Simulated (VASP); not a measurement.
# ScIn3Rh (P6/mmm) in VASP: relaxation of cell and atoms with PBE

Aim: the relaxation of cell and atoms of ScIn3Rh with PBE.

Everything below comes from runs of VASP 6.6.1. Logs are shortened: lines on timing, memory, paths and dates and some standing lists are left out, and cuts for length are marked.

## Step 1: The cell of the first run

The structure is hexagonal, space group P6/mmm (No. 191). The conventional cell has a = 5.727 Å, b = 5.727 Å, c = 4.895 Å, α = 90.00°, β = 90.00°, γ = 120.00°. Sc (site symmetry 6/mmm) has 2 Rh at 2.45 Å within 3.2 Å. Within 3.8 Å of In (site symmetry mmm) lie 4 In at 2.86 Å and 2 Rh at 2.86 Å and 4 Sc at 3.77 Å. Within 3.2 Å of Rh (site symmetry 6/mmm) lie 2 Sc at 2.45 Å and 6 In at 2.86 Å.

The cell was generated, and may not be a known phase.

## Step 2: Relaxation of cell and atoms, PBE

The input, INCAR:

```
PREC = Accurate ; ENCUT = 500
EDIFF = 1E-7 ; ISMEAR = 0
SIGMA = 0.1 ; LREAL = False
LASPH = True ; NELM = 120
ALGO = Normal ; ISIF = 3
LWAVE = False ; LCHARG = False
GGA = PE ; IBRION = 2
NSW = 100 ; EDIFFG = -0.01
GGA_COMPAT = False ; NELMIN = 4
```

The input, KPOINTS:

```
regular mesh
0
Gamma
  12 12 8
```

The input, POSCAR:

```
ScIn3Rh
1.0
    5.7266653674      0.0000000000      0.0000000000
   -2.8633326837      4.9594376871      0.0000000000
    0.0000000000      0.0000000000      4.8951340374
Sc In Rh
1 3 1
Direct
    0.0000000000      0.0000000000      0.5000000000
    0.5000000000      0.0000000000      0.0000000000
    0.0000000000      0.5000000000      0.0000000000
    0.5000000000      0.5000000000      0.0000000000
    0.0000000000      0.0000000000      0.0000000000
```

Potentials or basis: VASP PAW PBE potentials, release 64 (Sc_sv, In_d, Rh_pv).

Command:

```
> cat potpaw_PBE.64/Sc_sv/POTCAR potpaw_PBE.64/In_d/POTCAR potpaw_PBE.64/Rh_pv/POTCAR > POTCAR
> mpirun -np 1 vasp_std > vasp.out
```

OUTCAR:

```text
PREC = Accurate
   ENCUT = 500
   EDIFF = 1E-7
   ISMEAR = 0
   LREAL = False
   LASPH = True
   NELM = 120
   ISIF = 3
   GGA = PE
   IBRION = 2
   NSW = 100
   EDIFFG = -0.01
   NELMIN = 4

 ion  position               nearest neighbor table
   1  0.000  0.000  0.500-   5 2.45   5 2.45
   2  0.500  0.000  0.000-   3 2.86   4 2.86   4 2.86   3 2.86   5 2.86   5 2.86
   3  0.000  0.500  0.000-   2 2.86   5 2.86   5 2.86   2 2.86   4 2.86   4 2.86
   4  0.500  0.500  0.000-   2 2.86   5 2.86   2 2.86   5 2.86   3 2.86   3 2.86
   5  0.000  0.000  0.000-   1 2.45   1 2.45   4 2.86   3 2.86   3 2.86   4 2.86   2 2.86   2 2.86

  LATTYP: Found a hexagonal cell.
 ALAT       =     5.7266653674
 C/A-ratio  =     0.8547965916

  Lattice vectors:

 A1 = (   5.7266653674,   0.0000000000,   0.0000000000)
 A2 = (  -2.8633326837,   4.9594376871,   0.0000000000)
 A3 = (   0.0000000000,   0.0000000000,   4.8951340374)

Analysis of symmetry for initial positions (statically):
=====================================================================
 Subroutine PRICEL returns:
 Original cell was already a primitive cell.

 Routine SETGRP: Setting up the symmetry group for a
 hexagonal supercell.

 Subroutine GETGRP returns: Found 24 space group operations
 (whereof 24 operations were pure point group operations)
 out of a pool of 24 trial point group operations.

The static configuration has the point symmetry D_6h.

Analysis of symmetry for dynamics (positions and initial velocities):
=====================================================================
 Subroutine PRICEL returns:
 Original cell was already a primitive cell.

 Routine SETGRP: Setting up the symmetry group for a
 hexagonal supercell.

 Subroutine GETGRP returns: Found 24 space group operations
 (whereof 24 operations were pure point group operations)
 out of a pool of 24 trial point group operations.

The dynamic configuration has the point symmetry D_6h.

 Subroutine INISYM returns: Found 24 space group operations
 (whereof 24 operations are pure point group operations),
 and found     1 'primitive' translations

----------------------------------------------------------------------------------------

                                     Primitive cell

  volume of cell :     139.0269
[... 101 lines left out ...]
   ISIF   =      3    stress and relaxation
   ISYM   =      2    0-nonsym 1-usesym 2-fastsym
   POTIM  = 0.5000    time-step for ionic-motion
   TEBEG  =    0.0;   TEEND  =   0.0 temperature during run
   PSTRESS=    0.0 pullay stress
   NELECT =      65.0000    total number of electrons
   NUPDOWN=      -1.0000    fix difference up-down
   EMIN   =  10.00;   EMAX   =-10.00  energy-range for DOS
   EFERMI =   0.00;   METHOD = LEGACY
   ISMEAR =     0;   SIGMA  =   0.10  broadening in eV -4-tet -1-fermi 0-gaus
   EFERMI_NEDOS =   21; number of points for ismear=-14 and -15
   IALGO  =     38    algorithm
   IMIX   =      4    mixing-type and parameters
     AMIX     =   0.40;   BMIX     =  1.00
     AMIX_MAG =   1.60;   BMIX_MAG =  1.00
  volume/ion in A,a.u.               =      27.81       187.64
  Fermi-wavevector in a.u.,A,eV,Ry     =   1.270612  2.401109 21.965997  1.614455
  Thomas-Fermi vector in A             =   2.403590
   LORBIT       =      0    0 simple, 1 ext, 2 COOP (PROOUT), +10 PAW based schemes
   GGA     = PE    functional components
   LHFCALC =     F    Hartree Fock is set to
   AEXX    =    0.0000 exact exchange contribution
   IVDW    =     0    specifies the selected vdW correction
   LEPSILON=     F    determine dielectric tensor
   LRPA    =     F    only Hartree local field effects (RPA)
 conjugate gradient relaxation of ions
 non-spin polarized calculation
 Gauss-broadening in eV      SIGMA  =   0.10
  energy-cutoff  :      500.00
  volume of cell :      139.03
 maximum number of plane-waves:      3564
 NGX is ok and might be reduce to    42

--------------------------------------- Ionic step        1  -------------------------------------------

 number of electron      65.0000017 magnetization

 Free energy of the ion-electron system (eV)
  ---------------------------------------------------
  ext. energy  EPLUGINS =         0.00000000
  ---------------------------------------------------
  free energy    TOTEN  =       -20.94230146 eV

  energy without entropy =      -20.92305799  energy(sigma->0) =      -20.93267972

------------------------ aborting loop because EDIFF is reached ----------------------------------------

  FORCE on cell =-STRESS in cart. coord.  units (eV):
  Direction    XX          YY          ZZ          XY          YZ          ZX
  --------------------------------------------------------------------------------------
  -------------------------------------------------------------------------------------
  Total        0.0741856      0.0741856     -0.5043140      0.0000000      0.0000000      0.0000000
  in kB        0.8549313      0.8549313     -5.8118281      0.0000000      0.0000000      0.0000000
  external PRESSURE =      -1.3673218 kB  Pullay stress =       0.0000000 kB
[... 65 lines left out ...]
--------------------------------------- Ionic step        3  -------------------------------------------

 number of electron      65.0000028 magnetization

 Free energy of the ion-electron system (eV)
  ---------------------------------------------------
  ext. energy  EPLUGINS =         0.00000000
  ---------------------------------------------------
  free energy    TOTEN  =       -20.94393331 eV

  energy without entropy =      -20.92507864  energy(sigma->0) =      -20.93450597

 E-fermi :   5.8868     XC(G=0):  -9.5652

 val. band max:        5.8663392665   @ k =   0.3333   0.2500   0.1250
 cond. band min:       5.8887063927   @ k =   0.1667   0.1667   0.1250
 fundamental gap:      0.0223671262
 Fermi energy:         5.8868160445

 k-point     1 :       0.0000    0.0000    0.0000
  band No.  band energies     occupation
      1     -44.9878      2.00000
      2     -41.0490      2.00000
      3     -40.7052      2.00000
      4     -40.7052      2.00000
      5     -23.6125      2.00000
      6     -23.6125      2.00000
[... 997 lines left out ...]
     38       7.8258      0.00000
     39       8.1021      0.00000

 [... further k-points ...]

------------------------ aborting loop because EDIFF is reached ----------------------------------------

  FORCE on cell =-STRESS in cart. coord.  units (eV):
  Direction    XX          YY          ZZ          XY          YZ          ZX
  --------------------------------------------------------------------------------------
  -------------------------------------------------------------------------------------
  Total        0.0360032      0.0360032      0.0034297      0.0000000      0.0000000      0.0000000
  in kB        0.4166903      0.4166903      0.0396941      0.0000000      0.0000000      0.0000000
  external PRESSURE =       0.2910249 kB  Pullay stress =       0.0000000 kB
[... 20 lines left out ...]
  FREE ENERGIE OF THE ION-ELECTRON SYSTEM (eV)
  ---------------------------------------------------
  free  energy   TOTEN  =       -20.9439333082 eV

  energy  without entropy=      -20.9250786365  energy(sigma->0) =      -20.93450597

 reached required accuracy - stopping structural energy minimisation
```

OSZICAR:

```text
N       E                     dE             d eps       ncg     rms          rms(c)
DAV:   1     0.871600642199E+03    0.87160E+03   -0.30837E+04  7466   0.202E+03
DAV:   2     0.879710796299E+02   -0.78363E+03   -0.77019E+03  7482   0.626E+02
DAV:   3    -0.176489709017E+02   -0.10562E+03   -0.10154E+03  9906   0.244E+02
[... 31 lines left out ...]
DAV:   5    -0.209439312306E+02    0.21304E-05   -0.86137E-05  9926   0.701E-02    0.136E-02
DAV:   6    -0.209439322683E+02   -0.10376E-05   -0.10721E-05  9406   0.294E-02    0.832E-03
DAV:   7    -0.209439330503E+02   -0.78198E-06   -0.19495E-06 12391   0.107E-02    0.600E-03
DAV:   8    -0.209439332898E+02   -0.23953E-06   -0.20802E-07  6245   0.429E-03    0.189E-03
DAV:   9    -0.209439333082E+02   -0.18415E-07   -0.61633E-08  4445   0.180E-03
   3 F= -.20943933E+02 E0= -.20934506E+02  d E =-.163185E-02
```

It took 22 min on 1 thread of Oxide Virtual Turin-like, shared host; peak memory 0.54 GiB.

What came out:

```
Free energy                           : -20.9439 eV
Relaxed volume                        : 27.69 Å³/atom
Relaxed cell                          : a = 5.732 Å, b = 5.732 Å, c = 4.866 Å, α = 90.00°, β = 90.00°, γ = 120.00°
Space group after relaxing (to 0.1 Å) : P6/mmm (No. 191)
Energy gained by relaxing             : 0.3 meV/atom
Ionic steps                           : 3
Pressure after relaxing               : 0.0 GPa
Band gap on the k mesh                : zero (an odd number of electrons rules out a gap without spin polarisation)
```

The path:
```csv
step,energy change (eV),largest force (eV/Å),pressure (GPa),volume (Å³)
1,0.0000,0.0000,-0.14,139.03
2,-0.0016,0.0000,0.00,138.55
3,-0.0016,0.0000,0.03,138.43
```

Final structure:
```
Sc In Rh
1.0
     5.73175    0.00000    0.00000
    -2.86588    4.96384    0.00000
     0.00000    0.00000    4.86556
Sc In Rh
1 3 1
Direct
  0.00000 0.00000 0.50000
  0.50000 0.00000 0.00000
  0.00000 0.50000 0.00000
  0.50000 0.50000 0.00000
  0.00000 0.00000 0.00000
```

Caveat: spin-orbit coupling is left out, which moves the levels of the heavy elements.

The gap in the log of VASP goes by the Fermi energy; the results here count the filled bands.